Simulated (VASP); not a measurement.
# Zn7CdTe8 (F-43m) in VASP: further runs

Runs on Zn7CdTe8. Level: PBEsol. Tasks: single point.

Program: VASP 6.6.1. These are calculated values, not measurements. Logs are shortened: lines on timing, memory, paths and dates and some standing lists are left out, and cuts for length are marked.

### Step 1. The cell of the first run

It takes space group F-43m (No. 216, cubic). Conventional cell: a = 12.225 Å, b = 12.225 Å, c = 12.225 Å, α = 90.00°, β = 90.00°, γ = 90.00°. Within 3.5 Å of Zn (site symmetry -43m) lie 4 Te at 2.65 Å. Within 3.5 Å of Zn (site symmetry 2mm) lie 4 Te at 2.65 Å. Within 3.5 Å of Cd (site symmetry -43m) lie 4 Te at 2.65 Å. Within 3.5 Å of Te (site symmetry 3m) lie 4 Zn at 2.65 Å. Te (site symmetry 3m) has 3 Zn at 2.65 Å and 1 Cd at 2.65 Å within 3.5 Å.

### Step 2. Single point, PBEsol

Input file INCAR:

```
PREC = Accurate
ENCUT = 500
EDIFF = 1E-6
ISMEAR = 0
SIGMA = 0.1
LREAL = False
LASPH = True
NELM = 120
ALGO = Normal
ISIF = 2
LWAVE = False
LCHARG = False
GGA = PS
NBANDS = 86
GGA_COMPAT = False
```

Input file KPOINTS:

```
Automatic mesh
0
Gamma
  4 4 4
```

Input file POSCAR:

```
Zn7CdTe8
1.0
   -6.1125000000      6.1125000000      0.0000000000
   -6.1125000000      0.0000000000      6.1125000000
    0.0000000000      6.1125000000      6.1125000000
Zn Cd Te
7 1 8
Direct
    0.0000000000      0.0000000000      0.0000000000
    0.5000000000      0.0000000000      0.0000000000
    0.0000000000      0.5000000000      0.0000000000
    0.0000000000      0.0000000000      0.5000000000
    0.5000000000      0.5000000000      0.0000000000
    0.5000000000      0.0000000000      0.5000000000
    0.0000000000      0.5000000000      0.5000000000
    0.5000000000      0.5000000000      0.5000000000
    0.8750000000      0.8750000000      0.3750000000
    0.3750000000      0.8750000000      0.3750000000
    0.8750000000      0.3750000000      0.3750000000
    0.8750000000      0.8750000000      0.8750000000
    0.3750000000      0.3750000000      0.3750000000
    0.3750000000      0.8750000000      0.8750000000
    0.8750000000      0.3750000000      0.8750000000
    0.3750000000      0.3750000000      0.8750000000
```

Potentials or basis: VASP PAW PBE potentials, release 64 (Zn, Cd, Te).

Started as:

```bash
cat potpaw_PBE.64/Zn/POTCAR potpaw_PBE.64/Cd/POTCAR potpaw_PBE.64/Te/POTCAR > POTCAR
mpirun -np 1 vasp_std > vasp.out
```

OUTCAR:

```text
PREC = Accurate
   ENCUT = 500
   EDIFF = 1E-6
   ISMEAR = 0
   LREAL = False
   LASPH = True
   NELM = 120
   ISIF = 2
   GGA = PS

 ion  position               nearest neighbor table
   1  0.000  0.000  0.000-   9 2.65  12 2.65  14 2.65  15 2.65
   2  0.500  0.000  0.000-  10 2.65  12 2.65  14 2.65  16 2.65
   3  0.000  0.500  0.000-  11 2.65  12 2.65  15 2.65  16 2.65
   4  0.000  0.000  0.500-   9 2.65  10 2.65  11 2.65  12 2.65
   5  0.500  0.500  0.000-  13 2.65  14 2.65  15 2.65  16 2.65
   6  0.500  0.000  0.500-   9 2.65  10 2.65  13 2.65  14 2.65
[... 8 lines left out ...]
  15  0.875  0.375  0.875-   1 2.65   3 2.65   5 2.65   7 2.65
  16  0.375  0.375  0.875-   2 2.65   3 2.65   5 2.65   8 2.65

  LATTYP: Found a face centered cubic cell.
 ALAT       =    12.2250000000

  Lattice vectors:

 A1 = (  -6.1125000000,   6.1125000000,   0.0000000000)
 A2 = (  -6.1125000000,   0.0000000000,   6.1125000000)
 A3 = (   0.0000000000,   6.1125000000,   6.1125000000)

Analysis of symmetry for initial positions (statically):
=====================================================================
 Subroutine PRICEL returns:
 Original cell was already a primitive cell.

 Routine SETGRP: Setting up the symmetry group for a
 face centered cubic supercell.

 Subroutine GETGRP returns: Found 24 space group operations
 (whereof 24 operations were pure point group operations)
 out of a pool of 48 trial point group operations.

The static configuration has the point symmetry T_d .

Analysis of symmetry for dynamics (positions and initial velocities):
=====================================================================
 Subroutine PRICEL returns:
 Original cell was already a primitive cell.

 Routine SETGRP: Setting up the symmetry group for a
 face centered cubic supercell.

 Subroutine GETGRP returns: Found 24 space group operations
 (whereof 24 operations were pure point group operations)
 out of a pool of 48 trial point group operations.

The dynamic configuration has the point symmetry T_d .

 Subroutine INISYM returns: Found 24 space group operations
 (whereof 24 operations are pure point group operations),
 and found     1 'primitive' translations

----------------------------------------------------------------------------------------

                                     Primitive cell

  volume of cell :     456.7585

  direct lattice vectors                    reciprocal lattice vectors
    -6.112500000  6.112500000  0.000000000    -0.081799591  0.081799591 -0.081799591
    -6.112500000  0.000000000  6.112500000    -0.081799591 -0.081799591  0.081799591
     0.000000000  6.112500000  6.112500000     0.081799591  0.081799591  0.081799591

  length of vectors
     8.644380400  8.644380400  8.644380400     0.141681048  0.141681048  0.141681048

  position of ions in fractional coordinates (direct lattice)
     0.000000000  0.000000000  0.000000000
     0.500000000  0.000000000  0.000000000
     0.000000000  0.500000000  0.000000000
     0.000000000  0.000000000  0.500000000
     0.500000000  0.500000000  0.000000000
     0.500000000  0.000000000  0.500000000
[... 8 lines left out ...]
     0.875000000  0.375000000  0.875000000
     0.375000000  0.375000000  0.875000000

  ion indices of the primitive-cell ions
   primitive index   ion index
                 1           1
                 2           2
                 3           3
                 4           4
                 5           5
                 6           6
[... 8 lines left out ...]
                15          15
                16          16

----------------------------------------------------------------------------------------

 KPOINTS: Automatic mesh

Automatic generation of k-mesh.
 Grid dimensions read from file:
 generate k-points for:    4    4    4

 Generating k-lattice:

  Cartesian coordinates                     Fractional coordinates (reciprocal lattice)
    -0.020449898  0.020449898 -0.020449898     0.250000000  0.000000000  0.000000000
    -0.020449898 -0.020449898  0.020449898     0.000000000  0.250000000  0.000000000
     0.020449898  0.020449898  0.020449898     0.000000000  0.000000000  0.250000000

  Length of vectors
     0.035420262  0.035420262  0.035420262

  Shift w.r.t. Gamma in fractional coordinates (k-lattice)
     0.000000000  0.000000000  0.000000000

 Subroutine IBZKPT returns following result:
 ===========================================

 Found      8 irreducible k-points:

 Following reciprocal coordinates:
            Coordinates               Weight
  0.000000  0.000000  0.000000      1.000000
  0.250000  0.000000  0.000000      8.000000
  0.500000  0.000000  0.000000      4.000000
  0.250000  0.250000  0.000000      6.000000
  0.500000  0.250000  0.000000     24.000000
 -0.250000  0.250000  0.000000     12.000000
  0.500000  0.500000  0.000000      3.000000
 -0.250000  0.500000  0.250000      6.000000
   k-points           NKPTS =      8   k-points in BZ     NKDIM =      8   number of bands    NBANDS=     86
   number of dos      NEDOS =    301   number of ions     NIONS =     16
   total plane-waves  NPLWV = 262144
   dimension x,y,z NGX =    64 NGY =   64 NGZ =   64
   dimension x,y,z NGXF=   128 NGYF=  128 NGZF=  128
   ions per type =               7   1   8
   NGX,Y,Z   is equivalent  to a cutoff of  12.31, 12.31, 12.31 a.u.
   NGXF,Y,Z  is equivalent  to a cutoff of  24.62, 24.62, 24.62 a.u.
 SYSTEM =  unknown system
   PREC   = accura    normal or accurate (medium, high low for compatibility)
   ISTART =      0    job   : 0-new  1-cont  2-samecut
   ICHARG =      2    charge: 1-file 2-atom 10-const
   ISPIN  =      1    spin polarized calculation?
   LNONCOLLINEAR =      F non collinear calculations
   LSORBIT =      F    spin-orbit coupling
   LASPH  =      T    aspherical Exc in radial PAW
   ENCUT  =  500.0 eV  36.75 Ry    6.06 a.u.  15.76 15.76 15.76*2*pi/ulx,y,z
   NELM   =    120;   NELMIN=  2; NELMDL= -5     # of ELM steps
   EDIFF  = 0.1E-05   stopping-criterion for ELM
   LREAL  =      F    real-space projection
   EDIFFG = 0.1E-04   stopping-criterion for IOM
   NSW    =      0    number of steps for IOM
   IBRION =     -1    ionic relax: 0-MD 1-quasi-New 2-CG
   NFREE  =      0    steps in history (QN), initial steepest desc. (CG)
   ISIF   =      2    stress and relaxation
   ISYM   =      2    0-nonsym 1-usesym 2-fastsym
   POTIM  = 0.5000    time-step for ionic-motion
   TEBEG  =    0.0;   TEEND  =   0.0 temperature during run
   PSTRESS=    0.0 pullay stress
   NELECT =     144.0000    total number of electrons
   NUPDOWN=      -1.0000    fix difference up-down
   EMIN   =  10.00;   EMAX   =-10.00  energy-range for DOS
   EFERMI =   0.00;   METHOD = LEGACY
   ISMEAR =     0;   SIGMA  =   0.10  broadening in eV -4-tet -1-fermi 0-gaus
   EFERMI_NEDOS =   21; number of points for ismear=-14 and -15
   IALGO  =     38    algorithm
   IMIX   =      4    mixing-type and parameters
     AMIX     =   0.40;   BMIX     =  1.00
     AMIX_MAG =   1.60;   BMIX_MAG =  1.00
  volume/ion in A,a.u.               =      28.55       192.65
  Fermi-wavevector in a.u.,A,eV,Ry     =   1.114209  2.105550 16.891122  1.241462
  Thomas-Fermi vector in A             =   2.250802
   LORBIT       =      0    0 simple, 1 ext, 2 COOP (PROOUT), +10 PAW based schemes
   GGA     = PS    functional components
   LHFCALC =     F    Hartree Fock is set to
   AEXX    =    0.0000 exact exchange contribution
   IVDW    =     0    specifies the selected vdW correction
   LEPSILON=     F    determine dielectric tensor
   LRPA    =     F    only Hartree local field effects (RPA)
 non-spin polarized calculation
 Gauss-broadening in eV      SIGMA  =   0.10
  energy-cutoff  :      500.00
  volume of cell :      456.76
 maximum number of plane-waves:     11660
   NGX = 31   NGY = 31   NGZ = 31

 number of electron     144.0000124 magnetization

 Free energy of the ion-electron system (eV)
  ---------------------------------------------------
  ext. energy  EPLUGINS =         0.00000000
  ---------------------------------------------------
  free energy    TOTEN  =       -46.53167438 eV

  energy without entropy =      -46.53167438  energy(sigma->0) =      -46.53167438

 E-fermi :   3.5889     XC(G=0):  -9.1690

 val. band max:        3.1451040974   @ k =   0.0000   0.0000   0.0000
 cond. band min:       4.2652028750   @ k =   0.0000   0.0000   0.0000
 fundamental gap:      1.1200987776
 Fermi energy:         3.5888743066

 k-point     1 :       0.0000    0.0000    0.0000
  band No.  band energies     occupation
      1      -8.7229      2.00000
      2      -7.9449      2.00000
      3      -7.9449      2.00000
      4      -7.9449      2.00000
      5      -7.8628      2.00000
      6      -7.5932      2.00000
[... 76 lines left out ...]
     83       5.6010      0.00000
     84       7.4900      0.00000

 k-point     2 :       0.2500    0.0000    0.0000
  band No.  band energies     occupation
      1      -8.6208      2.00000
      2      -8.0597      2.00000
      3      -7.9154      2.00000
      4      -7.9154      2.00000
      5      -7.8488      2.00000
      6      -7.6415      2.00000
[... 511 lines left out ...]
     83       7.8668      0.00000
     84       7.8668      0.00000

 k-point     8 :      -0.2500    0.5000    0.2500
  band No.  band energies     occupation
      1      -8.2029      2.00000
      2      -8.1506      2.00000
      3      -8.1117      2.00000
      4      -8.1093      2.00000
      5      -7.7758      2.00000
      6      -7.7720      2.00000
[... 76 lines left out ...]
     83       7.0909      0.00000
     84       7.1653      0.00000
 [bands above 84 left out]

------------------------ aborting loop because EDIFF is reached ----------------------------------------

  FORCE on cell =-STRESS in cart. coord.  units (eV):
  Direction    XX          YY          ZZ          XY          YZ          ZX
  --------------------------------------------------------------------------------------
  -------------------------------------------------------------------------------------
  Total        1.6972997      1.6972997      1.6972997      0.0000000      0.0000000      0.0000000
  in kB        5.9536392      5.9536392      5.9536392      0.0000000      0.0000000      0.0000000
  external PRESSURE =       5.9536392 kB  Pullay stress =       0.0000000 kB

 VOLUME and BASIS-vectors are now :
 -----------------------------------------------------------------------------
  energy-cutoff  :      500.00
  volume of cell :      456.76
      direct lattice vectors                 reciprocal lattice vectors
    -6.112500000  6.112500000  0.000000000    -0.081799591  0.081799591 -0.081799591
    -6.112500000  0.000000000  6.112500000    -0.081799591 -0.081799591  0.081799591
     0.000000000  6.112500000  6.112500000     0.081799591  0.081799591  0.081799591

 POSITION                                       TOTAL-FORCE (eV/Angst)
 -----------------------------------------------------------------------------------
      0.00000      0.00000      0.00000        -0.000000     -0.000000      0.000000
     -3.05625      3.05625      0.00000        -0.000000      0.000000      0.032973
     -3.05625      0.00000      3.05625        -0.000000      0.032973      0.000000
      0.00000      3.05625      3.05625        -0.032973      0.000000      0.000000
     -6.11250      3.05625      3.05625         0.032973      0.000000      0.000000
     -3.05625      6.11250      3.05625        -0.000000     -0.032973      0.000000
[... 8 lines left out ...]
     -7.64062     10.69688      7.64062        -0.000163     -0.000163      0.000163
     -4.58437      7.64062      7.64062         0.690007      0.690007      0.690007
 -----------------------------------------------------------------------------------
    total drift:                                0.000003     -0.000003     -0.000003

  FREE ENERGIE OF THE ION-ELECTRON SYSTEM (eV)
  ---------------------------------------------------
  free  energy   TOTEN  =       -46.5316743757 eV

  energy  without entropy=      -46.5316743757  energy(sigma->0) =      -46.53167438
```

It took 9.9 min on 1 thread of Oxide Virtual Turin-like, shared host; peak memory 0.66 GiB.

Results:

```
Free energy            : -46.5317 eV
Pressure               : 0.6 GPa
Band gap on the k mesh : 1.12 eV
```

Levels at points of the mesh, in eV from the valence-band top:
```csv
k point,band 68,band 69,band 70,band 71,band 72,band 73,band 74,band 75,band 76,band 77
"(0.00, 0.00, 0.00)",-0.89,-0.89,0.00,0.00,0.00,1.12,1.65,1.65,1.65,1.84
"(0.50, 0.00, 0.00)",-1.62,-0.56,-0.56,-0.49,-0.49,1.99,2.08,2.69,2.69,2.70
"(0.50, 0.50, 0.00)",-1.31,-1.00,-0.97,-0.95,-0.95,2.58,2.63,3.10,3.10,3.13
```

Caveat: the PAW data sets were made with another functional, which shifts forces and pressure a little; spin-orbit coupling is left out, which moves the levels of the heavy elements.

(Part 1 of 2 ends here.)
